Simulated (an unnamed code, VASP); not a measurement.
Two plane-wave programs on Ge

INCAR

```
ALGO = Normal ; DIPOL = 0.5 0.5 0.500
EDIFF = 1E-6 ; ENCUT = 520
IDIPOL = 3 ; ISIF = 2
ISMEAR = 0 ; LASPH = T
LCHARG = F ; LDIPOL = T
LREAL = F ; LWAVE = F
NBANDS = 21 ; NELM = 100
PREC = Accurate ; SIGMA = 0.1
```

KPOINTS

```
k-points
0
Gamma
  12 12 1
```

The input POSCAR:

```
Ge
1.0
    4.1490000000      0.0000000000      0.0000000000
   -2.0745000000      3.5931394003      0.0000000000
    0.0000000000      0.0000000000     28.0000000000
Ge
2
Direct
    0.3333333333      0.6666666667      0.5076607143
    0.6666666667      0.3333333333      0.4923392857
```

Input for the unnamed code:

```yaml
crystal:
  lattice:
    - [4.149, 0.0, 0.0]
    - [-2.0745, 3.5931394003, 0.0]
    - [0.0, 0.0, 28.0]
  atoms:
    - { symbol: Ge, position: [0.3333333333, 0.6666666667, 0.5076607143] }
    - { symbol: Ge, position: [0.6666666667, 0.3333333333, 0.4923392857] }
  periodic: [true, true, false]
basis:
  ecutwfc: 420
kpoints:
  mp_grid: { grid: [12, 12, 1] }
hamiltonian:
  xc: lda
  pseudopotentials: { kind: paw, paw: { folder: soft_1 } }
scf:
  occupations: { method: gaussian, width: 0.1 }
output:
  forces: true
  stress: true
  eigenvalues: true
```

Alike in both runs: task single point; functional LDA; k mesh 12 × 12 × 1; occupations gaussian, width 0.1 eV; no spin polarisation.

|  | VASP | unnamed code |
| --- | --- | --- |
| version | VASP 6.6.1 | unnamed code |
| potentials or method | VASP PAW LDA potentials, release 64 (Ge_d), cutoff 520 eV | scalar-relativistic, plane waves, PAW |
| valence electrons in the cell | 28 | 28 |

```csv
,VASP,unnamed code,unnamed code less VASP
gap on the k mesh at the Fermi level (eV),none,none,-
rms of the force components (eV/Å),0.202,0.202,0.0000
```

LDA's correlation is that of Perdew and Zunger in VASP and of Perdew and Wang (1992) in the unnamed code. Atom by atom the forces differ by 0.000 eV/Å (rms over components). A gap of «none» marks a metal or a gap that the smearing closes.

How long it took:

|  | unnamed code | VASP |
| --- | --- | --- |
| wall time | 6.3 s | not given |
| run on | 1 thread | 1 core |
| processor | Arm Neoverse V2 | Intel Xeon 6975P-C |
| launch command | `dft run input.yaml --threads 1 --pin off --max-ram 3072MiB --backend cpu --events-out ev --progress --plain --runs-dir out` | `mpirun -np 1 vasp_std > vasp.out` |

Each run was timed once on a host shared with other jobs, which can slow it. A time includes anything else that the run computed. The unnamed code was a development build. These times show the scale of the cost.
